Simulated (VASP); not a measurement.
# AlC3 (Pm-3m) in VASP: a series of runs

Aim: see how the results for AlC3 move with the level of theory and the settings. Levels: PBE+D3(BJ), PBEsol. Tasks: relaxation of cell and atoms, single point.

Everything below comes from runs of VASP 6.6.1. Logs are shortened: lines on timing, memory, paths and dates and some standing lists are left out, and cuts for length are marked.

**1. The cell of the first run**

The structure is cubic, space group Pm-3m (No. 221). Conventional cell: a = 3.208 Å, b = 3.208 Å, c = 3.208 Å, α = 90.00°, β = 90.00°, γ = 90.00°. Within 3.0 Å of Al (site symmetry m-3m) lie 12 C at 2.27 Å. C (site symmetry 4/mmm) has 4 Al at 2.27 Å and 8 C at 2.27 Å within 3.0 Å.

**2. Relaxation of cell and atoms, PBE+D3(BJ)**

The input, INCAR:

```
ALGO = Normal ; EDIFF = 1E-7
EDIFFG = -0.01 ; ENCUT = 600
GGA = PE ; GGA_COMPAT = False
IBRION = 2 ; ISIF = 3
ISMEAR = -1 ; IVDW = 12
LASPH = True ; LCHARG = False
LREAL = False ; LWAVE = False
NELM = 120 ; NELMIN = 4
NSW = 80 ; PREC = Accurate
SIGMA = 0.02
```

The input, KPOINTS:

```
k-points
0
Gamma
  6 6 6
```

The input, POSCAR:

```
AlC3
1.0
    3.2079290000      0.0000000000      0.0000000000
    0.0000000000      3.2079290000      0.0000000000
    0.0000000000      0.0000000000      3.2079290000
Al C
1 3
Direct
    0.0000000000      0.0000000000      0.0000000000
    0.0000000000      0.5000000000      0.5000000000
    0.5000000000      0.0000000000      0.5000000000
    0.5000000000      0.5000000000      0.0000000000
```

Potentials or basis: VASP PAW PBE potentials, release 64 (Al, C).

Launch:

```sh
cat potpaw_PBE.64/Al/POTCAR potpaw_PBE.64/C/POTCAR > POTCAR
mpirun -np 1 vasp_std > vasp.out
```

OUTCAR:

```text
EDIFF = 1E-7
   EDIFFG = -0.01
   ENCUT = 600
   GGA = PE
   IBRION = 2
   ISIF = 3
   ISMEAR = -1
   IVDW = 12
   LASPH = True
   LREAL = False
   NELM = 120
   NELMIN = 4
   NSW = 80
   PREC = Accurate
 IVDW          = 12

 ion  position               nearest neighbor table
   1  0.000  0.000  0.000-   2 2.27   3 2.27   4 2.27   2 2.27   3 2.27   2 2.27   4 2.27   2 2.27
                             3 2.27   4 2.27   3 2.27   4 2.27
   2  0.000  0.500  0.500-   1 2.27   1 2.27   1 2.27   1 2.27
   3  0.500  0.000  0.500-   1 2.27   1 2.27   1 2.27   1 2.27
   4  0.500  0.500  0.000-   1 2.27   1 2.27   1 2.27   1 2.27

  LATTYP: Found a simple cubic cell.
 ALAT       =     3.2079290000

  Lattice vectors:

 A1 = (   3.2079290000,   0.0000000000,   0.0000000000)
 A2 = (   0.0000000000,   3.2079290000,   0.0000000000)
 A3 = (   0.0000000000,   0.0000000000,   3.2079290000)

Analysis of symmetry for initial positions (statically):
=====================================================================
 Subroutine PRICEL returns:
 Original cell was already a primitive cell.

 Routine SETGRP: Setting up the symmetry group for a
 simple cubic supercell.

 Subroutine GETGRP returns: Found 48 space group operations
 (whereof 48 operations were pure point group operations)
 out of a pool of 48 trial point group operations.

The static configuration has the point symmetry O_h .

Analysis of symmetry for dynamics (positions and initial velocities):
=====================================================================
 Subroutine PRICEL returns:
 Original cell was already a primitive cell.

 Routine SETGRP: Setting up the symmetry group for a
 simple cubic supercell.

 Subroutine GETGRP returns: Found 48 space group operations
 (whereof 48 operations were pure point group operations)
 out of a pool of 48 trial point group operations.

The dynamic configuration has the point symmetry O_h .

 Subroutine INISYM returns: Found 48 space group operations
 (whereof 48 operations are pure point group operations),
 and found     1 'primitive' translations

----------------------------------------------------------------------------------------

                                     Primitive cell

  volume of cell :      33.0122

  direct lattice vectors                    reciprocal lattice vectors
     3.207929000  0.000000000  0.000000000     0.311727597  0.000000000  0.000000000
     0.000000000  3.207929000  0.000000000     0.000000000  0.311727597  0.000000000
     0.000000000  0.000000000  3.207929000     0.000000000  0.000000000  0.311727597

  length of vectors
     3.207929000  3.207929000  3.207929000     0.311727597  0.311727597  0.311727597

  position of ions in fractional coordinates (direct lattice)
     0.000000000  0.000000000  0.000000000
     0.000000000  0.500000000  0.500000000
     0.500000000  0.000000000  0.500000000
     0.500000000  0.500000000  0.000000000

  ion indices of the primitive-cell ions
   primitive index   ion index
                 1           1
                 2           2
                 3           3
                 4           4

----------------------------------------------------------------------------------------

 KPOINTS: k-points

Automatic generation of k-mesh.
 Grid dimensions read from file:
 generate k-points for:    6    6    6

 Generating k-lattice:

  Cartesian coordinates                     Fractional coordinates (reciprocal lattice)
     0.051954600  0.000000000  0.000000000     0.166666667  0.000000000  0.000000000
     0.000000000  0.051954600  0.000000000     0.000000000  0.166666667  0.000000000
     0.000000000  0.000000000  0.051954600     0.000000000  0.000000000  0.166666667

  Length of vectors
     0.051954600  0.051954600  0.051954600

  Shift w.r.t. Gamma in fractional coordinates (k-lattice)
     0.000000000  0.000000000  0.000000000

 Subroutine IBZKPT returns following result:
 ===========================================

 Found     20 irreducible k-points:

 Following reciprocal coordinates:
            Coordinates               Weight
  0.000000  0.000000  0.000000      1.000000
  0.166667  0.000000  0.000000      6.000000
  0.333333  0.000000  0.000000      6.000000
  0.500000  0.000000  0.000000      3.000000
  0.166667  0.166667  0.000000     12.000000
  0.333333  0.166667  0.000000     24.000000
[... 12 lines left out ...]
  0.500000  0.500000  0.333333      6.000000
  0.500000  0.500000  0.500000      1.000000
   k-points           NKPTS =     20   k-points in BZ     NKDIM =     20   number of bands    NBANDS=     11
   number of dos      NEDOS =    301   number of ions     NIONS =      4
   total plane-waves  NPLWV =  21952
   dimension x,y,z NGX =    28 NGY =   28 NGZ =   28
   dimension x,y,z NGXF=    56 NGYF=   56 NGZF=   56
   ions per type =               1   3
   NGX,Y,Z   is equivalent  to a cutoff of  14.51, 14.51, 14.51 a.u.
   NGXF,Y,Z  is equivalent  to a cutoff of  29.02, 29.02, 29.02 a.u.
 SYSTEM =  unknown system
   PREC   = accura    normal or accurate (medium, high low for compatibility)
   ISTART =      0    job   : 0-new  1-cont  2-samecut
   ICHARG =      2    charge: 1-file 2-atom 10-const
   ISPIN  =      1    spin polarized calculation?
   LNONCOLLINEAR =      F non collinear calculations
   LSORBIT =      F    spin-orbit coupling
   LASPH  =      T    aspherical Exc in radial PAW
   ENCUT  =  600.0 eV  44.10 Ry    6.64 a.u.   6.41  6.41  6.41*2*pi/ulx,y,z
   NELM   =    120;   NELMIN=  4; NELMDL= -5     # of ELM steps
   EDIFF  = 0.1E-06   stopping-criterion for ELM
   LREAL  =      F    real-space projection
   EDIFFG = -.1E-01   stopping-criterion for IOM
   NSW    =     80    number of steps for IOM
   IBRION =      2    ionic relax: 0-MD 1-quasi-New 2-CG
   NFREE  =      1    steps in history (QN), initial steepest desc. (CG)
   ISIF   =      3    stress and relaxation
   ISYM   =      2    0-nonsym 1-usesym 2-fastsym
   POTIM  = 0.5000    time-step for ionic-motion
   TEBEG  =    0.0;   TEEND  =   0.0 temperature during run
   PSTRESS=    0.0 pullay stress
   NELECT =      15.0000    total number of electrons
   NUPDOWN=      -1.0000    fix difference up-down
   EMIN   =  10.00;   EMAX   =-10.00  energy-range for DOS
   EFERMI =   0.00;   METHOD = LEGACY
   ISMEAR =    -1;   SIGMA  =   0.02  broadening in eV -4-tet -1-fermi 0-gaus
   EFERMI_NEDOS =   21; number of points for ismear=-14 and -15
   IALGO  =     38    algorithm
   IMIX   =      4    mixing-type and parameters
     AMIX     =   0.40;   BMIX     =  1.00
     AMIX_MAG =   1.60;   BMIX_MAG =  1.00
  volume/ion in A,a.u.               =       8.25        55.69
  Fermi-wavevector in a.u.,A,eV,Ry     =   1.258579  2.378370 21.551918  1.584021
  Thomas-Fermi vector in A             =   2.392182
   LORBIT       =      0    0 simple, 1 ext, 2 COOP (PROOUT), +10 PAW based schemes
   GGA     = PE    functional components
   LHFCALC =     F    Hartree Fock is set to
   AEXX    =    0.0000 exact exchange contribution
   IVDW    =    12    specifies the selected vdW correction
   LEPSILON=     F    determine dielectric tensor
   LRPA    =     F    only Hartree local field effects (RPA)
 conjugate gradient relaxation of ions
 non-spin polarized calculation
  energy-cutoff  :      600.00
  volume of cell :       33.01
 maximum number of plane-waves:      1141
 NGX is ok and might be reduce to    28

--------------------------------------- Ionic step        1  -------------------------------------------

 number of electron      15.0000000 magnetization

 Free energy of the ion-electron system (eV)
  ---------------------------------------------------
  ext. energy  EPLUGINS =         0.00000000
  ---------------------------------------------------
  free energy    TOTEN  =       -20.64717186 eV

  energy without entropy =      -20.64395379  energy(sigma->0) =      -20.64556282

------------------------ aborting loop because EDIFF is reached ----------------------------------------

 Edisp (eV)   -0.89815

 E8    (eV) :    -0.3217

  FORCE on cell =-STRESS in cart. coord.  units (eV):
  Direction    XX          YY          ZZ          XY          YZ          ZX
  --------------------------------------------------------------------------------------
  -------------------------------------------------------------------------------------
  Total      -0.61860    -0.61860    -0.61860    -0.00000    -0.00000    -0.00000
  in kB     -30.02232   -30.02232   -30.02232    -0.00000    -0.00000    -0.00000
  external pressure =      -30.02 kB  Pullay stress =        0.00 kB
[... 65 lines left out ...]
  energy  without entropy=      -21.5465739993  energy(sigma->0) =      -21.54827911

--------------------------------------- Ionic step        3  -------------------------------------------

 number of electron      15.0000000 magnetization

 Free energy of the ion-electron system (eV)
  ---------------------------------------------------
  ext. energy  EPLUGINS =         0.00000000
  ---------------------------------------------------
  free energy    TOTEN  =       -20.63668706 eV

  energy without entropy =      -20.63333746  energy(sigma->0) =      -20.63501226

 E-fermi :   9.5660     XC(G=0): -12.3427

 val. band max:        9.5617932359   @ k =   0.3333   0.1667   0.1667
 cond. band min:       9.6892973221   @ k =   0.3333   0.3333   0.1667
 fundamental gap:      0.1275040862
 Fermi energy:         9.5659953372

 k-point     1 :       0.0000    0.0000    0.0000
  band No.  band energies     occupation
      1      -8.2277      2.00000
      2       2.8279      2.00000
      3       2.8279      2.00000
      4       3.3847      2.00000
      5       3.3847      2.00000
      6       3.3847      2.00000
      7      10.8223      0.00000
      8      10.8223      0.00000
      9      10.8223      0.00000
     10      11.4869      0.00000
     11      13.8266      0.00000
[... 299 lines left out ...]
  FREE ENERGIE OF THE ION-ELECTRON SYSTEM (eV)
  ---------------------------------------------------
  free  energy   TOTEN  =       -21.5505694688 eV

  energy  without entropy=      -21.5472198708  energy(sigma->0) =      -21.54889467

 reached required accuracy - stopping structural energy minimisation
```

Wall time 16 s (1 thread of Intel Xeon 8481C, shared host); peak memory 0.17 GiB.

What came out:

| Quantity | Value |
| --- | --- |
| Free energy | -21.5506 eV |
| Relaxed volume | 8.11 Å³/atom |
| Relaxed cell | a = 3.190 Å, b = 3.190 Å, c = 3.190 Å, α = 90.00°, β = 90.00°, γ = 90.00° |
| Space group after relaxing (to 0.1 Å) | Pm-3m (No. 221) |
| Energy gained by relaxing | 1.3 meV/atom |
| Ionic steps | 3 |
| Pressure after relaxing | 0.0 GPa |
| Band gap on the k mesh | zero (an odd number of electrons rules out a gap without spin polarisation) |
| Dispersion energy per atom | -0.228 eV |

Step by step:
```tsv
step	energy change (eV)	largest force (eV/Å)	pressure (GPa)	volume (Å³)
1	0.0000	0.0000	-3.00	33.01
2	-0.0047	0.0000	1.04	32.28
3	-0.0052	0.0000	0.00	32.46
```

Final structure:
```
CELL_PARAMETERS angstrom
3.18994 0.00000 0.00000
0.00000 3.18994 0.00000
0.00000 0.00000 3.18994
ATOMIC_POSITIONS crystal
Al 0.00000 0.00000 0.00000
C 0.00000 0.50000 0.50000
C 0.50000 0.00000 0.50000
C 0.50000 0.50000 0.00000
```

Caveat: an odd number of electrons without spin polarisation forces a metal; a magnetic or distorted state may lie lower.

**3. Single point, PBEsol**

This run uses another cell than the first one, of 8.10 Å³/atom.

The input, INCAR:

```
SYSTEM = AlC3
ALGO     = Normal         ! electronic algorithm
EDIFF    = 1E-6           ! SCF threshold, eV
ENCUT    = 600            ! plane-wave cutoff, eV
GGA      = PS             ! functional
GGA_COMPAT= .FALSE.      
ISIF     = 2              ! what is computed and relaxed
ISMEAR   = -1             ! smearing method
LASPH    = .TRUE.         ! aspherical terms in the spheres
LCHARG   = .TRUE.         ! write CHGCAR
LELF     = .TRUE.         ! ELF
LREAL    = .FALSE.        ! projectors in reciprocal space
LVHAR    = .TRUE.       
LWAVE    = .FALSE.        ! write WAVECAR
NBANDS   = 16             ! bands
NELM     = 120            ! most SCF steps
PREC     = Accurate       ! precision mode
SIGMA    = 0.02           ! smearing width, eV
```

The input, KPOINTS:

```
k-points
0
G
  6 6 6
  0 0 0
```

The input, POSCAR:

```
AlC3
1.0
    3.1884497679      0.0000000000      0.0000000000
    0.0000000000      3.1884497679      0.0000000000
    0.0000000000      0.0000000000      3.1884497679
Al C
1 3
Direct
    0.0000000000      0.0000000000      0.0000000000
    0.0000000000      0.5000000000      0.5000000000
    0.5000000000      0.0000000000      0.5000000000
    0.5000000000      0.5000000000      0.0000000000
```

Potentials or basis: VASP PAW PBE potentials, release 64 (Al, C).

Launch:

```sh
cat potpaw_PBE.64/Al/POTCAR potpaw_PBE.64/C/POTCAR > POTCAR
mpirun -np 1 vasp_std > vasp.out
```

OUTCAR:

```text
SYSTEM = AlC3
   EDIFF = 1E-6
   ENCUT = 600
   GGA = PS
   ISIF = 2
   ISMEAR = -1
   LASPH = .TRUE.
   LREAL = .FALSE.
   NELM = 120
   PREC = Accurate

 ion  position               nearest neighbor table
   1  0.000  0.000  0.000-   2 2.25   3 2.25   4 2.25   2 2.25   3 2.25   2 2.25   4 2.25   2 2.25
                             3 2.25   4 2.25   3 2.25   4 2.25
   2  0.000  0.500  0.500-   1 2.25   1 2.25   1 2.25   1 2.25
   3  0.500  0.000  0.500-   1 2.25   1 2.25   1 2.25   1 2.25
   4  0.500  0.500  0.000-   1 2.25   1 2.25   1 2.25   1 2.25

  LATTYP: Found a simple cubic cell.
[... 572 lines left out ...]
  --------------------------------------------------------------------------------------
  -------------------------------------------------------------------------------------
  Total       -0.0159034     -0.0159034     -0.0159034      0.0000000     -0.0000000      0.0000000
  in kB       -0.7860687     -0.7860687     -0.7860687      0.0000000     -0.0000000      0.0000000
  external PRESSURE =      -0.7860687 kB  Pullay stress =       0.0000000 kB

 VOLUME and BASIS-vectors are now :
 -----------------------------------------------------------------------------
  energy-cutoff  :      600.00
  volume of cell :       32.41
      direct lattice vectors                 reciprocal lattice vectors
     3.188449768  0.000000000  0.000000000     0.313632038  0.000000000  0.000000000
     0.000000000  3.188449768  0.000000000     0.000000000  0.313632038  0.000000000
     0.000000000  0.000000000  3.188449768     0.000000000  0.000000000  0.313632038

 POSITION                                       TOTAL-FORCE (eV/Angst)
 -----------------------------------------------------------------------------------
      0.00000      0.00000      0.00000         0.000000      0.000000      0.000000
      0.00000      1.59422      1.59422         0.000000      0.000000      0.000000
      1.59422      0.00000      1.59422         0.000000      0.000000      0.000000
      1.59422      1.59422      0.00000         0.000000      0.000000      0.000000
 -----------------------------------------------------------------------------------
    total drift:                                0.000000      0.000000      0.000000

  FREE ENERGIE OF THE ION-ELECTRON SYSTEM (eV)
  ---------------------------------------------------
  free  energy   TOTEN  =       -22.5303349458 eV

  energy  without entropy=      -22.5271844272  energy(sigma->0) =      -22.52875969
```

Wall time 8.2 s (1 thread of Intel Xeon 8481C, shared host); peak memory 0.15 GiB.

Results:

| Item | Value |
| --- | --- |
| Free energy | -22.5303 eV |
| Pressure | -0.1 GPa |
| Band gap on the k mesh | zero (an odd number of electrons rules out a gap without spin polarisation) |

Caveat: the PAW data sets were made with another functional, which shifts forces and pressure a little; an odd number of electrons without spin polarisation forces a metal; a magnetic or distorted state may lie lower.

The gap in the log of VASP goes by the Fermi energy; the results here count the filled bands.